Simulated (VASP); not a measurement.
# AlAs in VASP: notebook

AlAs is run at these levels: PBE+D3(BJ); tasks: single point.

Everything below comes from runs of VASP 6.6.1. Logs are shortened: lines on timing, memory, paths and dates and some standing lists are left out, and cuts for length are marked.

## 1. The cell of the first run

The cell holds a slab with vacuum, 4 atoms: a = 4.038 Å, b = 4.038 Å, c = 18.417 Å, α = 90.00°, β = 90.00°, γ = 120.00°.

## 2. Single point, PBE+D3(BJ) (layers slid over each other)

INCAR

```
SYSTEM = AlAs
  PREC = Accurate
  ENCUT = 400
  EDIFF = 1E-6
  ISMEAR = 0
  SIGMA = 0.05
  LREAL = .False.
  LASPH = .True.
  NELM = 120
  ALGO = Normal
  ISIF = 2
  LWAVE = .False.
  LCHARG = .False.
  LDIPOL = .True.
  IDIPOL = 3
  DIPOL = 0.5 0.5 0.377
  GGA = PE
  IVDW = 12
  NBANDS = 16
  GGA_COMPAT = .False.
  NELMDL = -8
```

KPOINTS

```
Automatic mesh
0
Gamma
  9 9 1
  0 0 0
```

POSCAR

```
AlAs
1.0
    4.0381638196      0.0000000000      0.0000000000
   -2.0190819098      3.4971524524      0.0000000000
    0.0000000000      0.0000000000     18.4172774201
Al As
2 2
Direct
    0.3333333333      0.6666666667      0.2692384220
    1.1111111111      0.5555555556      0.5096995178
    0.6666666667      0.3333333333      0.2443357885
    0.7777777778      0.8888888889      0.4847968843
```

Potentials or basis: VASP PAW PBE potentials, release 64 (Al, As).

On the command line:

```sh
$ cat potpaw_PBE.64/Al/POTCAR potpaw_PBE.64/As/POTCAR > POTCAR
$ mpirun -np 1 vasp_std > vasp.out
```

OUTCAR:

```text
SYSTEM = AlAs
   PREC = Accurate
   ENCUT = 400
   EDIFF = 1E-6
   ISMEAR = 0
   LREAL = .False.
   LASPH = .True.
   NELM = 120
   ISIF = 2
   GGA = PE
   IVDW = 12
   NELMDL = -8
 IVDW          = 12

 ion  position               nearest neighbor table
   1  0.333  0.667  0.269-   3 2.38   3 2.38   3 2.38
   2  0.111  0.556  0.510-   4 2.38   4 2.38   4 2.38
   3  0.667  0.333  0.244-   1 2.38   1 2.38   1 2.38
   4  0.778  0.889  0.485-   2 2.38   2 2.38   2 2.38

  LATTYP: Found a hexagonal cell.
 ALAT       =     4.0381638196
 C/A-ratio  =     4.5608049210

  Lattice vectors:

 A1 = (   4.0381638196,   0.0000000000,   0.0000000000)
 A2 = (  -2.0190819098,   3.4971524524,   0.0000000000)
 A3 = (   0.0000000000,   0.0000000000,  18.4172774201)

Analysis of symmetry for initial positions (statically):
=====================================================================
 Subroutine PRICEL returns:
 Original cell was already a primitive cell.

 Routine SETGRP: Setting up the symmetry group for a
 hexagonal supercell.

 Subroutine GETGRP returns: Found  2 space group operations
 (whereof  2 operations were pure point group operations)
 out of a pool of 24 trial point group operations.

The static configuration has the point symmetry C_1h.

Analysis of symmetry for dynamics (positions and initial velocities):
=====================================================================
 Subroutine PRICEL returns:
 Original cell was already a primitive cell.

 Routine SETGRP: Setting up the symmetry group for a
 hexagonal supercell.

 Subroutine GETGRP returns: Found  2 space group operations
 (whereof  2 operations were pure point group operations)
 out of a pool of 24 trial point group operations.

The dynamic configuration has the point symmetry C_1h.

 Subroutine INISYM returns: Found  2 space group operations
 (whereof  2 operations are pure point group operations),
 and found     1 'primitive' translations

----------------------------------------------------------------------------------------

                                     Primitive cell

  volume of cell :     260.0902

  direct lattice vectors                    reciprocal lattice vectors
     4.038163820  0.000000000  0.000000000     0.247637304  0.142973464  0.000000000
    -2.019081910  3.497152452  0.000000000     0.000000000  0.285946928  0.000000000
     0.000000000  0.000000000 18.417277420     0.000000000  0.000000000  0.054296842

  length of vectors
     4.038163820  4.038163820 18.417277420     0.285946928  0.285946928  0.054296842

  position of ions in fractional coordinates (direct lattice)
     0.333333333  0.666666667  0.269238422
     0.111111111  0.555555556  0.509699518
     0.666666667  0.333333333  0.244335789
     0.777777778  0.888888889  0.484796884

  ion indices of the primitive-cell ions
   primitive index   ion index
                 1           1
                 2           2
                 3           3
                 4           4

----------------------------------------------------------------------------------------

 KPOINTS: Automatic mesh

Automatic generation of k-mesh.
 Grid dimensions read from file:
 generate k-points for:    9    9    1

 Generating k-lattice:

  Cartesian coordinates                     Fractional coordinates (reciprocal lattice)
     0.027515256  0.015885940  0.000000000     0.111111111  0.000000000  0.000000000
     0.000000000  0.031771881  0.000000000     0.000000000  0.111111111  0.000000000
     0.000000000  0.000000000  0.054296842     0.000000000  0.000000000  1.000000000

  Length of vectors
     0.031771881  0.031771881  0.054296842

  Shift w.r.t. Gamma in fractional coordinates (k-lattice)
     0.000000000  0.000000000  0.000000000

 Subroutine IBZKPT returns following result:
 ===========================================

 Found     25 irreducible k-points:

 Following reciprocal coordinates:
            Coordinates               Weight
  0.000000  0.000000  0.000000      1.000000
  0.111111  0.000000  0.000000      2.000000
  0.000000  0.111111  0.000000      4.000000
  0.222222  0.000000  0.000000      2.000000
  0.000000  0.222222  0.000000      4.000000
  0.333333  0.000000  0.000000      2.000000
[... 16 lines left out ...]
 -0.222222 -0.444444  0.000000      4.000000
  0.444444  0.333333  0.000000      4.000000
   k-points           NKPTS =     25   k-points in BZ     NKDIM =     25   number of bands    NBANDS=     16
   number of dos      NEDOS =    301   number of ions     NIONS =      4
   total plane-waves  NPLWV =  94080
   dimension x,y,z NGX =    28 NGY =   28 NGZ =  120
   dimension x,y,z NGXF=    56 NGYF=   56 NGZF=  240
   ions per type =               2   2
   NGX,Y,Z   is equivalent  to a cutoff of  11.53, 11.53, 10.83 a.u.
   NGXF,Y,Z  is equivalent  to a cutoff of  23.05, 23.05, 21.66 a.u.
 SYSTEM =  AlAs
   PREC   = accura    normal or accurate (medium, high low for compatibility)
   ISTART =      0    job   : 0-new  1-cont  2-samecut
   ICHARG =      2    charge: 1-file 2-atom 10-const
   ISPIN  =      1    spin polarized calculation?
   LNONCOLLINEAR =      F non collinear calculations
   LSORBIT =      F    spin-orbit coupling
   LASPH  =      T    aspherical Exc in radial PAW
   ENCUT  =  400.0 eV  29.40 Ry    5.42 a.u.   6.59  6.59 30.03*2*pi/ulx,y,z
   NELM   =    120;   NELMIN=  2; NELMDL= -8     # of ELM steps
   EDIFF  = 0.1E-05   stopping-criterion for ELM
   LREAL  =      F    real-space projection
   EDIFFG = 0.1E-04   stopping-criterion for IOM
   NSW    =      0    number of steps for IOM
   IBRION =     -1    ionic relax: 0-MD 1-quasi-New 2-CG
   NFREE  =      0    steps in history (QN), initial steepest desc. (CG)
   ISIF   =      2    stress and relaxation
   ISYM   =      2    0-nonsym 1-usesym 2-fastsym
   POTIM  = 0.5000    time-step for ionic-motion
   TEBEG  =    0.0;   TEEND  =   0.0 temperature during run
   PSTRESS=    0.0 pullay stress
   NELECT =      16.0000    total number of electrons
   NUPDOWN=      -1.0000    fix difference up-down
   EMIN   =  10.00;   EMAX   =-10.00  energy-range for DOS
   EFERMI =   0.00;   METHOD = LEGACY
   ISMEAR =     0;   SIGMA  =   0.05  broadening in eV -4-tet -1-fermi 0-gaus
   EFERMI_NEDOS =   21; number of points for ismear=-14 and -15
   IALGO  =     38    algorithm
   IMIX   =      4    mixing-type and parameters
     AMIX     =   0.40;   BMIX     =  1.00
     AMIX_MAG =   1.60;   BMIX_MAG =  1.00
  volume/ion in A,a.u.               =      65.02       438.79
  Fermi-wavevector in a.u.,A,eV,Ry     =   0.646259  1.221253  5.682489  0.417651
  Thomas-Fermi vector in A             =   1.714184
   LORBIT       =      0    0 simple, 1 ext, 2 COOP (PROOUT), +10 PAW based schemes
   GGA     = PE    functional components
   LHFCALC =     F    Hartree Fock is set to
   AEXX    =    0.0000 exact exchange contribution
   IVDW    =    12    specifies the selected vdW correction
   LEPSILON=     F    determine dielectric tensor
   LRPA    =     F    only Hartree local field effects (RPA)
 non-spin polarized calculation
 Gauss-broadening in eV      SIGMA  =   0.05
  energy-cutoff  :      400.00
  volume of cell :      260.09
 maximum number of plane-waves:      4789
   NGX = 13   NGY = 13   NGZ = 61

 number of electron      15.9999999 magnetization

 dipolmoment           0.000000      0.000000     -0.126742 electrons x Angstroem

 Free energy of the ion-electron system (eV)
  ---------------------------------------------------
  ext. energy  EPLUGINS =         0.00000000
  ---------------------------------------------------
  free energy    TOTEN  =       -16.78501685 eV

  energy without entropy =      -16.78501685  energy(sigma->0) =      -16.78501685

 E-fermi :  -1.4106     XC(G=0):  -4.1278

 val. band max:       -1.6786244310   @ k =   0.3333   0.3333   0.0000
 cond. band min:      -0.6972790983   @ k =   0.0000   0.0000   0.0000
 fundamental gap:      0.9813453327
 Fermi energy:        -1.4105814419

 k-point     1 :       0.0000    0.0000    0.0000
  band No.  band energies     occupation
      1     -13.3678      2.00000
      2     -12.5420      2.00000
      3      -4.7383      2.00000
      4      -3.5748      2.00000
      5      -3.0218      2.00000
      6      -3.0132      2.00000
[... 8 lines left out ...]
     15       3.0258      0.00000
     16       3.1097      0.00000

 k-point     2 :       0.1111    0.0000    0.0000
  band No.  band energies     occupation
      1     -13.2685      2.00000
      2     -12.4429      2.00000
      3      -4.6758      2.00000
      4      -3.9940      2.00000
      5      -3.4543      2.00000
      6      -3.1859      2.00000
[... 8 lines left out ...]
     15       2.9890      0.00000
     16       3.2339      0.00000

 k-point     3 :       0.0000    0.1111    0.0000
  band No.  band energies     occupation
      1     -13.2686      2.00000
      2     -12.4429      2.00000
      3      -4.6785      2.00000
      4      -3.9821      2.00000
      5      -3.4578      2.00000
      6      -3.1917      2.00000
[... 8 lines left out ...]
     15       3.0820      0.00000
     16       3.1368      0.00000

 k-point     4 :       0.2222    0.0000    0.0000
  band No.  band energies     occupation
      1     -12.9901      2.00000
      2     -12.1650      2.00000
      3      -5.5223      2.00000
      4      -4.7392      2.00000
      5      -4.0696      2.00000
      6      -3.5539      2.00000
[... 8 lines left out ...]
     15       3.7370      0.00000
     16       3.8218      0.00000
[... 324 lines left out ...]
 k-point    22 :       0.3333    0.2222    0.0000
  band No.  band energies     occupation
      1     -12.1586      2.00000
      2     -11.3352      2.00000
      3      -7.3938      2.00000
      4      -6.5613      2.00000
      5      -5.3147      2.00000
      6      -4.5016      2.00000
[... 8 lines left out ...]
     15       4.3038      0.00000
     16       4.7636      0.00000

 k-point    23 :      -0.2222   -0.4444    0.0000
  band No.  band energies     occupation
      1     -12.1597      2.00000
      2     -11.3361      2.00000
      3      -7.3825      2.00000
      4      -6.5648      2.00000
      5      -5.3200      2.00000
      6      -4.5006      2.00000
[... 8 lines left out ...]
     15       4.2138      0.00000
     16       4.8766      0.00000

 k-point    24 :       0.4444    0.3333    0.0000
  band No.  band energies     occupation
      1     -12.1592      2.00000
      2     -11.3358      2.00000
      3      -7.3869      2.00000
      4      -6.5640      2.00000
      5      -5.3174      2.00000
      6      -4.5005      2.00000
[... 8 lines left out ...]
     15       4.1989      0.00000
     16       4.7918      0.00000

 [... further k-points ...]

------------------------ aborting loop because EDIFF is reached ----------------------------------------

 vacuum level on the upper side and lower side of the slab       (xc-potential included)        -0.877         0.602

 Edisp (eV)   -0.68793

 E8    (eV) :    -0.3078

  FORCE on cell =-STRESS in cart. coord.  units (eV):
  Direction    XX          YY          ZZ          XY          YZ          ZX
  --------------------------------------------------------------------------------------
  -------------------------------------------------------------------------------------
  Total      -0.01369     0.07046    -0.60925    -0.07288    -0.02986    -0.05171
  in kB      -0.08432     0.43406    -3.75303    -0.44893    -0.18391    -0.31855
  external pressure =       -1.13 kB  Pullay stress =        0.00 kB

 VOLUME and BASIS-vectors are now :
 -----------------------------------------------------------------------------
  energy-cutoff  :      400.00
  volume of cell :      260.09
      direct lattice vectors                 reciprocal lattice vectors
     4.038163820  0.000000000  0.000000000     0.247637304  0.142973464  0.000000000
    -2.019081910  3.497152452  0.000000000     0.000000000  0.285946928  0.000000000
     0.000000000  0.000000000 18.417277420     0.000000000  0.000000000  0.054296842

 POSITION                                       TOTAL-FORCE (eV/Angst)
 -----------------------------------------------------------------------------------
     -0.00000      2.33143      4.95864         0.023016      0.013288      0.117200
     -0.67303      1.94286      9.38728        -0.014658     -0.008463     -0.034103
      2.01908      1.16572      4.50000        -0.010414     -0.006012      0.024768
      1.34605      3.10858      8.92864         0.002057      0.001187     -0.107864
 -----------------------------------------------------------------------------------
    total drift:                               -0.000035     -0.000020     -0.000094

  FREE ENERGIE OF THE ION-ELECTRON SYSTEM (eV)
  ---------------------------------------------------
  free  energy   TOTEN  =       -17.4729421709 eV

  energy  without entropy=      -17.4729421709  energy(sigma->0) =      -17.47294217

 vacuum level on the upper side and lower side of the slab         2.304         3.925
```

Run time: 1.9 min. Hardware: 1 thread of Intel Xeon (Emerald Rapids), shared host; peak memory 0.32 GiB.

Results:

```
Free energy                : -17.4729 eV
Largest force              : 0.120 eV/Å
Band gap on the k mesh     : 0.98 eV (least direct gap 1.18 eV)
Dispersion energy per atom : -0.172 eV
```

Forces in eV/Å, atoms in the order of the input:
```
Al   0.023  0.013  0.117
Al  -0.015 -0.008 -0.034
As  -0.010 -0.006  0.025
As   0.002  0.001 -0.108
```

Caveat: the cell differs from its parent crystal (layers slid over each other).

## 3. Single point, PBE+D3(BJ) (layers slid over each other)

INCAR

```
PREC = Accurate
ENCUT = 400
EDIFF = 1E-6
ISMEAR = 0
SIGMA = 0.05
LREAL = False
LASPH = True
NELM = 120
ALGO = Normal
ISIF = 2
LWAVE = False
LCHARG = True
LDIPOL = True
IDIPOL = 3
DIPOL = 0.5 0.5 0.377
GGA = PE
IVDW = 12
LELF = True
LVHAR = True
LVACPOTAV = True
NBANDS = 16
GGA_COMPAT = False
NELMDL = -8
```

KPOINTS

```
regular mesh
0
Gamma
  9 9 1
```

POSCAR

```
AlAs
1.0
    4.0381638196      0.0000000000      0.0000000000
   -2.0190819098      3.4971524524      0.0000000000
    0.0000000000      0.0000000000     18.4172774201
Al As
2 2
Direct
    0.3333333333      0.6666666667      0.2692384220
    0.7777777778      0.5555555556      0.5096995178
    0.6666666667      0.3333333333      0.2443357885
    0.4444444444      0.8888888889      0.4847968843
```

Potentials or basis: VASP PAW PBE potentials, release 64 (Al, As).

On the command line:

```sh
$ cat potpaw_PBE.64/Al/POTCAR potpaw_PBE.64/As/POTCAR > POTCAR
$ mpirun -np 1 vasp_std > vasp.out
```

It took 1.9 min on 1 thread of Intel Xeon (Emerald Rapids), shared host; peak memory 0.32 GiB.

It converged, with:

```yaml
Free_energy: -17.4875 eV
Largest_force: 0.150 eV/Å
Band_gap_on_the_k_mesh: 0.91 eV (least direct gap 1.23 eV)
Dispersion_energy_per_atom: -0.172 eV
```

Forces in eV/Å, atoms in the order of the input:
```
Al   0.000  0.010  0.149
Al   0.000  0.006 -0.062
As   0.000  0.036  0.019
As   0.000 -0.052 -0.106
```

Levels at points of the mesh, in eV from the valence-band top:
```tsv
k point	band 4	band 5	band 6	band 7	band 8	band 9	band 10	band 11	band 12	band 13
(0.00, 0.00, 0.00)	-1.89	-1.47	-1.47	-0.50	-0.50	0.91	1.88	2.84	3.84	3.85
```

Caveat: the cell differs from its parent crystal (layers slid over each other).

[end of part 1 of 2]
